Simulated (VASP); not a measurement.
# Hf4WSe2 (an interface model) in VASP: single point with PBEsol+D3(BJ)

Aim: the single point of Hf4WSe2 (an interface model) with PBEsol+D3(BJ).

Everything below comes from runs of VASP 6.6.1. Logs are shortened: lines on timing, memory, paths and dates and some standing lists are left out, and cuts for length are marked.

## 1. The cell of the first run

The cell holds layers of an interface, 7 atoms: a = 3.240 Å, b = 3.240 Å, c = 27.655 Å, α = 90.00°, β = 90.00°, γ = 120.00°.

## 2. Single point, PBEsol+D3(BJ)

File INCAR:

```
SYSTEM = Hf4WSe2
PREC = Accurate
ENCUT = 400
EDIFF = 1E-6
ISMEAR = 1
SIGMA = 0.1
LREAL = .FALSE.
LASPH = .TRUE.
NELM = 120
ALGO = Normal
ISIF = 2
LWAVE = .FALSE.
LCHARG = .FALSE.
LDIPOL = .TRUE.
IDIPOL = 3
DIPOL = 0.5 0.5 0.506
GGA = PS
IVDW = 12
NBANDS = 42
GGA_COMPAT = .FALSE.
NELMDL = -8
```

File KPOINTS:

```
regular mesh
0
G
  18 18 1
  0 0 0
```

File POSCAR:

```
Hf4WSe2
1.0
    3.2404416009      0.0000000000      0.0000000000
   -1.6202208004      2.8063047459      0.0000000000
    0.0000000000      0.0000000000     27.6554155928
Hf Se W
4 2 1
Direct
    0.3333333333      0.6666666667      0.2531149813
    0.6666666667      0.3333333333      0.3354926056
    0.3333333333      0.6666666667      0.4271426846
    0.6666666667      0.3333333333      0.5113437427
    0.6666666667      0.3333333333      0.6101176166
    0.6666666667      0.3333333333      0.7325412560
    0.0000000000      1.0000000000      0.6719079472
```

Potentials or basis: VASP PAW PBE potentials, release 64 (Hf_pv, Se, W_sv).

Started as:

```sh
> cat potpaw_PBE.64/Hf_pv/POTCAR potpaw_PBE.64/Se/POTCAR potpaw_PBE.64/W_sv/POTCAR > POTCAR
> mpirun -np 1 vasp_std > vasp.out
```

OUTCAR:

```text
SYSTEM = Hf4WSe2
   PREC = Accurate
   ENCUT = 400
   EDIFF = 1E-6
   ISMEAR = 1
   LREAL = .FALSE.
   LASPH = .TRUE.
   NELM = 120
   ISIF = 2
   GGA = PS
   IVDW = 12
   NELMDL = -8
 IVDW          = 12

 ion  position               nearest neighbor table
   1  0.333  0.667  0.253-   2 2.95   2 2.95   2 2.95
   2  0.667  0.333  0.335-   1 2.95   1 2.95   1 2.95   3 3.15   3 3.15   3 3.15
   3  0.333  0.667  0.427-   4 2.99   4 2.99   4 2.99   2 3.15   2 3.15   2 3.15
   4  0.667  0.333  0.511-   5 2.73   3 2.99   3 2.99   3 2.99
   5  0.667  0.333  0.610-   7 2.53   7 2.53   7 2.53   4 2.73
   6  0.667  0.333  0.733-   7 2.51   7 2.51   7 2.51
   7  0.000  0.000  0.672-   6 2.51   6 2.51   6 2.51   5 2.53   5 2.53   5 2.53

  LATTYP: Found a hexagonal cell.
 ALAT       =     3.2404416009
 C/A-ratio  =     8.5344588790

  Lattice vectors:

 A1 = (   3.2404416009,   0.0000000000,   0.0000000000)
 A2 = (  -1.6202208004,   2.8063047459,   0.0000000000)
 A3 = (   0.0000000000,   0.0000000000,  27.6554155928)

Analysis of symmetry for initial positions (statically):
=====================================================================
 Subroutine PRICEL returns:
 Original cell was already a primitive cell.

 Routine SETGRP: Setting up the symmetry group for a
 hexagonal supercell.

 Subroutine GETGRP returns: Found  6 space group operations
 (whereof  6 operations were pure point group operations)
 out of a pool of 24 trial point group operations.

The static configuration has the point symmetry C_3v.

Analysis of symmetry for dynamics (positions and initial velocities):
=====================================================================
 Subroutine PRICEL returns:
 Original cell was already a primitive cell.

 Routine SETGRP: Setting up the symmetry group for a
 hexagonal supercell.

 Subroutine GETGRP returns: Found  6 space group operations
 (whereof  6 operations were pure point group operations)
 out of a pool of 24 trial point group operations.

The dynamic configuration has the point symmetry C_3v.

 Subroutine INISYM returns: Found  6 space group operations
 (whereof  6 operations are pure point group operations),
 and found     1 'primitive' translations

----------------------------------------------------------------------------------------

                                     Primitive cell

  volume of cell :     251.4891

  direct lattice vectors                    reciprocal lattice vectors
     3.240441601  0.000000000  0.000000000     0.308599914  0.178170244  0.000000000
    -1.620220800  2.806304746  0.000000000     0.000000000  0.356340487  0.000000000
     0.000000000  0.000000000 27.655415593     0.000000000  0.000000000  0.036159283

  length of vectors
     3.240441601  3.240441601 27.655415593     0.356340487  0.356340487  0.036159283

  position of ions in fractional coordinates (direct lattice)
     0.333333333  0.666666667  0.253114981
     0.666666667  0.333333333  0.335492606
     0.333333333  0.666666667  0.427142685
     0.666666667  0.333333333  0.511343743
     0.666666667  0.333333333  0.610117617
     0.666666667  0.333333333  0.732541256
     0.000000000  0.000000000  0.671907947

  ion indices of the primitive-cell ions
   primitive index   ion index
                 1           1
                 2           2
                 3           3
                 4           4
                 5           5
                 6           6
                 7           7

----------------------------------------------------------------------------------------

 KPOINTS: regular mesh

Automatic generation of k-mesh.
 Grid dimensions read from file:
 generate k-points for:   18   18    1

 Generating k-lattice:

  Cartesian coordinates                     Fractional coordinates (reciprocal lattice)
     0.017144440  0.009898347  0.000000000     0.055555556  0.000000000  0.000000000
     0.000000000  0.019796694  0.000000000     0.000000000  0.055555556  0.000000000
     0.000000000  0.000000000  0.036159283     0.000000000  0.000000000  1.000000000

  Length of vectors
     0.019796694  0.019796694  0.036159283

  Shift w.r.t. Gamma in fractional coordinates (k-lattice)
     0.000000000  0.000000000  0.000000000

 Subroutine IBZKPT returns following result:
 ===========================================

 Found     37 irreducible k-points:

 Following reciprocal coordinates:
            Coordinates               Weight
  0.000000  0.000000  0.000000      1.000000
  0.055556  0.000000  0.000000      6.000000
  0.111111  0.000000  0.000000      6.000000
  0.166667  0.000000  0.000000      6.000000
  0.222222 -0.000000  0.000000      6.000000
  0.277778  0.000000  0.000000      6.000000
[... 16 lines left out ...]
  0.333333  0.111111  0.000000     12.000000
  0.388889  0.111111  0.000000     12.000000
 [... further k-points ...]
   k-points           NKPTS =     37   k-points in BZ     NKDIM =     37   number of bands    NBANDS=     42
   number of dos      NEDOS =    301   number of ions     NIONS =      7
   total plane-waves  NPLWV = 103680
   dimension x,y,z NGX =    24 NGY =   24 NGZ =  180
   dimension x,y,z NGXF=    48 NGYF=   48 NGZF=  360
   ions per type =               4   2   1
   NGX,Y,Z   is equivalent  to a cutoff of  12.31, 12.31, 10.82 a.u.
   NGXF,Y,Z  is equivalent  to a cutoff of  24.63, 24.63, 21.64 a.u.
 SYSTEM =  Hf4WSe2
   PREC   = accura    normal or accurate (medium, high low for compatibility)
   ISTART =      0    job   : 0-new  1-cont  2-samecut
   ICHARG =      2    charge: 1-file 2-atom 10-const
   ISPIN  =      1    spin polarized calculation?
   LNONCOLLINEAR =      F non collinear calculations
   LSORBIT =      F    spin-orbit coupling
   LASPH  =      T    aspherical Exc in radial PAW
   ENCUT  =  400.0 eV  29.40 Ry    5.42 a.u.   5.28  5.28 45.10*2*pi/ulx,y,z
   NELM   =    120;   NELMIN=  2; NELMDL= -8     # of ELM steps
   EDIFF  = 0.1E-05   stopping-criterion for ELM
   LREAL  =      F    real-space projection
   EDIFFG = 0.1E-04   stopping-criterion for IOM
   NSW    =      0    number of steps for IOM
   IBRION =     -1    ionic relax: 0-MD 1-quasi-New 2-CG
   NFREE  =      0    steps in history (QN), initial steepest desc. (CG)
   ISIF   =      2    stress and relaxation
   ISYM   =      2    0-nonsym 1-usesym 2-fastsym
   POTIM  = 0.5000    time-step for ionic-motion
   TEBEG  =    0.0;   TEEND  =   0.0 temperature during run
   PSTRESS=    0.0 pullay stress
   NELECT =      66.0000    total number of electrons
   NUPDOWN=      -1.0000    fix difference up-down
   EMIN   =  10.00;   EMAX   =-10.00  energy-range for DOS
   EFERMI =   0.00;   METHOD = LEGACY
   ISMEAR =     1;   SIGMA  =   0.10  broadening in eV -4-tet -1-fermi 0-gaus
   EFERMI_NEDOS =   21; number of points for ismear=-14 and -15
   IALGO  =     38    algorithm
   IMIX   =      4    mixing-type and parameters
     AMIX     =   0.40;   BMIX     =  1.00
     AMIX_MAG =   1.60;   BMIX_MAG =  1.00
  volume/ion in A,a.u.               =      35.93       242.45
  Fermi-wavevector in a.u.,A,eV,Ry     =   1.048133  1.980684 14.947127  1.098583
  Thomas-Fermi vector in A             =   2.183042
   LORBIT       =      0    0 simple, 1 ext, 2 COOP (PROOUT), +10 PAW based schemes
   GGA     = PS    functional components
   LHFCALC =     F    Hartree Fock is set to
   AEXX    =    0.0000 exact exchange contribution
   IVDW    =    12    specifies the selected vdW correction
   LEPSILON=     F    determine dielectric tensor
   LRPA    =     F    only Hartree local field effects (RPA)
 non-spin polarized calculation
 Methfessel and Paxton  Order N= 1 SIGMA  =   0.10
  energy-cutoff  :      400.00
  volume of cell :      251.49
 maximum number of plane-waves:      4601
 NGX is ok and might be reduce to    24
   NGX = 11   NGY = 11   NGZ = 91

 dipolmoment           0.000000      0.000000      0.008591 electrons x Angstroem

 number of electron      66.0000015 magnetization

 dipolmoment           0.000000      0.000000     -0.007475 electrons x Angstroem

 Free energy of the ion-electron system (eV)
  ---------------------------------------------------
  ext. energy  EPLUGINS =         0.00000000
  ---------------------------------------------------
  free energy    TOTEN  =       -63.61398726 eV

  energy without entropy =      -63.60873186  energy(sigma->0) =      -63.61223546

 E-fermi :   1.6383     XC(G=0):  -7.1301

 val. band max:        1.6335106369   @ k =   0.3889   0.0556   0.0000
 cond. band min:       1.6480688156   @ k =   0.3333   0.2222   0.0000
 fundamental gap:      0.0145581787
 Fermi energy:         1.6382989994

 k-point     1 :       0.0000    0.0000    0.0000
  band No.  band energies     occupation
      1     -73.1563      2.00000
      2     -37.4276      2.00000
      3     -37.2792      2.00000
      4     -37.2792      2.00000
      5     -29.4014      2.00000
      6     -29.2682      2.00000
[... 34 lines left out ...]
     41       3.5745     -0.00000
     42       3.7207      0.00000

 k-point     2 :       0.0556    0.0000    0.0000
  band No.  band energies     occupation
      1     -73.1560      2.00000
      2     -37.4260      2.00000
      3     -37.2877      2.00000
      4     -37.2812      2.00000
      5     -29.3960      2.00000
      6     -29.2653      2.00000
[... 34 lines left out ...]
     41       3.3964     -0.00000
     42       3.6129     -0.00000

 k-point     3 :       0.1111    0.0000    0.0000
  band No.  band energies     occupation
      1     -73.1548      2.00000
      2     -37.4213      2.00000
      3     -37.3121      2.00000
      4     -37.2869      2.00000
      5     -29.3806      2.00000
      6     -29.2570      2.00000
[... 34 lines left out ...]
     41       3.2880     -0.00000
     42       3.4187     -0.00000

 k-point     4 :       0.1667    0.0000    0.0000
  band No.  band energies     occupation
      1     -73.1531      2.00000
      2     -37.4141      2.00000
      3     -37.3493      2.00000
      4     -37.2956      2.00000
      5     -29.3581      2.00000
      6     -29.2448      2.00000
[... 844 lines left out ...]
     41       3.4919     -0.00000
     42       3.9591      0.00000

 k-point    23 :       0.3333    0.1111    0.0000
  band No.  band energies     occupation
      1     -73.1444      2.00000
      2     -37.5167      2.00000
      3     -37.3779      2.00000
      4     -37.3550      2.00000
      5     -29.3176      2.00000
      6     -29.2604      2.00000
[... 34 lines left out ...]
     41       3.6461      0.00000
     42       4.1308      0.00000

 k-point    24 :       0.3889    0.1111    0.0000
  band No.  band energies     occupation
      1     -73.1433      2.00000
      2     -37.5369      2.00000
      3     -37.3735      2.00000
      4     -37.3622      2.00000
      5     -29.3409      2.00000
      6     -29.2751      2.00000
[... 34 lines left out ...]
     41       3.7866      0.00000
     42       4.2884      0.00000

 [... further k-points ...]

------------------------ aborting loop because EDIFF is reached ----------------------------------------

 vacuum level on the upper side and lower side of the slab       (xc-potential included)        -0.081         0.062

 Edisp (eV)   -2.87680

 E8    (eV) :    -2.1049

  FORCE on cell =-STRESS in cart. coord.  units (eV):
  Direction    XX          YY          ZZ          XY          YZ          ZX
  --------------------------------------------------------------------------------------
  -------------------------------------------------------------------------------------
  Total      -5.90636    -5.90636    -0.01132    -0.00000     0.00000     0.00000
  in kB     -37.62804   -37.62804    -0.07211    -0.00000     0.00000     0.00000
  external pressure =      -25.11 kB  Pullay stress =        0.00 kB

 VOLUME and BASIS-vectors are now :
 -----------------------------------------------------------------------------
  energy-cutoff  :      400.00
  volume of cell :      251.49
      direct lattice vectors                 reciprocal lattice vectors
     3.240441601  0.000000000  0.000000000     0.308599914  0.178170244  0.000000000
    -1.620220800  2.806304746  0.000000000     0.000000000  0.356340487  0.000000000
     0.000000000  0.000000000 27.655415593     0.000000000  0.000000000  0.036159283

 POSITION                                       TOTAL-FORCE (eV/Angst)
 -----------------------------------------------------------------------------------
     -0.00000      1.87087      7.00000        -0.000000     -0.000000      0.004600
      1.62022      0.93543      9.27819         0.000000     -0.000000      0.029962
     -0.00000      1.87087     11.81281         0.000000     -0.000000     -0.043887
      1.62022      0.93543     14.14142         0.000000      0.000000      0.020196
      1.62022      0.93543     16.87306        -0.000000     -0.000000     -0.073327
      1.62022      0.93543     20.25873         0.000000     -0.000000      0.061671
      0.00000      0.00000     18.58189        -0.000000      0.000000      0.000785
 -----------------------------------------------------------------------------------
    total drift:                               -0.000000      0.000000      0.000352

  FREE ENERGIE OF THE ION-ELECTRON SYSTEM (eV)
  ---------------------------------------------------
  free  energy   TOTEN  =       -66.4907884131 eV

  energy  without entropy=      -66.4855330136  energy(sigma->0) =      -66.48903661

 vacuum level on the upper side and lower side of the slab         5.855         6.002
```

Wall time 32 min (1 thread of AMD EPYC 7R43 (Zen 3), shared host); peak memory 0.43 GiB.

What came out:

```
Free energy                : -66.4908 eV
Largest force              : 0.073 eV/Å
Band gap on the k mesh     : zero (bands 33 and 34 overlap by 1.46 eV)
Dispersion energy per atom : -0.411 eV
```

Forces in eV/Å, atoms in the order of the input:
```
Hf   0.000  0.000  0.005
Hf   0.000  0.000  0.030
Hf   0.000  0.000 -0.044
Hf   0.000  0.000  0.020
Se   0.000  0.000 -0.073
Se   0.000  0.000  0.062
W    0.000  0.000  0.001
```

Caveat: the PAW data sets were made with another functional, which shifts forces and pressure a little; spin-orbit coupling is left out, which moves the levels of the heavy elements.
